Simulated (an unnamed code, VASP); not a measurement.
## One calculation of P, two programs

POSCAR

```
P
1.0
    3.2841012764      0.0000000000      0.0000000000
    0.0000000000      4.3259533917      0.0000000000
    0.0000000000      0.0000000000     18.1262871622
P
4
Direct
    0.0000000000      0.0786216009      0.4413479676
    0.5000000000      0.4213783991      0.4413479676
    0.5000000000      0.5786216009      0.5586520324
    0.0000000000      0.9213783991      0.5586520324
```

The input INCAR.step1:

```
ALGO     = Normal         # electronic algorithm
DIPOL    = 0.5 0.5 0.500
EDIFF    = 1E-5           # SCF threshold, eV
ENCUT    = 400            # plane-wave cutoff, eV
GGA      = PE             # functional
GGA_COMPAT= False        
IDIPOL   = 3            
ISIF     = 2              # what is computed and relaxed
ISMEAR   = 0              # smearing method
LASPH    = True           # aspherical terms in the spheres
LCHARG   = False          # write CHGCAR
LDIPOL   = True         
LREAL    = False          # projectors in reciprocal space
LWAVE    = True           # write WAVECAR
NBANDS   = 18             # bands
NELM     = 120            # most SCF steps
NELMDL   = -8           
PREC     = Accurate       # precision mode
SIGMA    = 0.03           # smearing width, eV
```

File INCAR.step2:

```
AEXX     = 0.25           # exact-exchange fraction
ALGO     = Normal         # electronic algorithm
DIPOL    = 0.5 0.5 0.500
EDIFF    = 1E-6           # SCF threshold, eV
ENCUT    = 400            # plane-wave cutoff, eV
GGA      = PE             # functional
GGA_COMPAT= False        
IDIPOL   = 3            
ISIF     = 2              # what is computed and relaxed
ISMEAR   = 0              # smearing method
ISTART   = 1            
LASPH    = True           # aspherical terms in the spheres
LCHARG   = False          # write CHGCAR
LDIPOL   = True         
LHFCALC  = True           # exact exchange
LREAL    = False          # projectors in reciprocal space
LWAVE    = False          # write WAVECAR
NBANDS   = 18             # bands
NELM     = 120            # most SCF steps
PREC     = Accurate       # precision mode
PRECFOCK = Normal       
SIGMA    = 0.03           # smearing width, eV
```

File KPOINTS:

```
k-points
0
Gamma
  6 4 1
```

Input for the unnamed code:

```yaml
crystal:
  lattice:
    - [3.2841012764, 0.0, 0.0]
    - [0.0, 4.3259533917, 0.0]
    - [0.0, 0.0, 18.1262871622]
  atoms:
    - { symbol: P, position: [0.0, 0.0786216009, 0.4413479676] }
    - { symbol: P, position: [0.5, 0.4213783991, 0.4413479676] }
    - { symbol: P, position: [0.5, 0.5786216009, 0.5586520324] }
    - { symbol: P, position: [0.0, 0.9213783991, 0.5586520324] }
basis:
  ecutwfc: 420
kpoints:
  mp_grid: { grid: [6, 4, 1] }
hamiltonian:
  xc: pbe0
  pseudopotentials: { kind: paw, paw: { folder: soft_1 } }
scf:
  occupations: { method: gaussian, width: 0.03 }
  n_extra_bands: 7
  max_iter: 160
output:
  eigenvalues: true
  write_density: true
  write_potential: true
  elf: true
  volumetric_format: npy
efield:
  axis: 3
  dipole_correction: true
```

Alike in both runs: task single point; functional PBE0; k mesh 6 × 4 × 1; occupations gaussian, width 0.03 eV; no spin polarisation.

|  | VASP | unnamed code |
| --- | --- | --- |
| version | VASP 6.6.1 | unnamed code |
| potentials or method | VASP PAW PBE potentials, release 64 (P) | scalar-relativistic, plane waves, PAW |
| plane-wave cutoff (eV) | 400 | 420 |
| valence electrons in the cell | 20 | 20 |

```csv
,VASP,unnamed code,unnamed code less VASP
gap on the k mesh at the Fermi level (eV),2.00,1.95,-0.048
least direct gap on the mesh (eV),2.00,1.95,-0.048
```

The functional is the same, so the differences come from potentials, cutoffs and numerics. The unnamed code's warnings: xc potential rough in thin density.

How long it took:

|  | unnamed code | VASP |
| --- | --- | --- |
| wall time | 25 s | not given |
| run on | 4 threads | 1 core |
| processor | Intel Xeon 6975P-C (Granite Rapids) | Intel Xeon 8259CL |
| launch command | `dft run input.yaml --threads 4 --pin off --max-ram 10240MiB --backend cpu --events-out ev --progress --plain --runs-dir out` | `mpirun -np 1 vasp_std > vasp.out` |

Each time is that of a single run on a host shared with other jobs, which can slow it. A time includes anything else that the run computed. The unnamed code was a development build.
